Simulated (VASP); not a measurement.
RhC, 2 atoms in the cell. Symmetry: Fm-3m, No. 225, cubic system. The conventional cell has a = 4.336 Å, b = 4.336 Å, c = 4.336 Å, α = 90.00°, β = 90.00°, γ = 90.00°. Within 2.9 Å of Rh (site symmetry m-3m) lie 6 C at 2.17 Å. C (site symmetry m-3m) has 6 Rh at 2.17 Å within 2.9 Å. The cell was generated, and may not be a known phase.

* Program: VASP 6.6.1
* Task: single point
* Functional: PBE
* Potentials or basis: VASP PAW PBE potentials, release 64 (Rh_pv, C)
* Cutoff: 600 eV
* k mesh: 6 × 6 × 6
* Occupations: gaussian, width 0.1 eV
* Spin: collinear spin, ferromagnetic start
* Starting moments: [1.0, 0.0] μB
* Dipole correction: no
* Further INCAR settings: ALGO = Normal; EDIFF = 1e-06; NBANDS = 20

Potentials or basis: VASP PAW PBE potentials, release 64 (Rh_pv, C).

Run with:

```console
$ cat potpaw_PBE.64/Rh_pv/POTCAR potpaw_PBE.64/C/POTCAR > POTCAR
$ mpirun -np 1 vasp_std > vasp.out
```

Hardware: 1 thread of Intel Xeon 8481C (shared host).

Question: How long does it take, and how much memory?

Answer: Run time: 10 s on 1 thread of Intel Xeon 8481C (shared host), peak memory 0.16 GiB. Counts: scf iterations 13, k points 16.
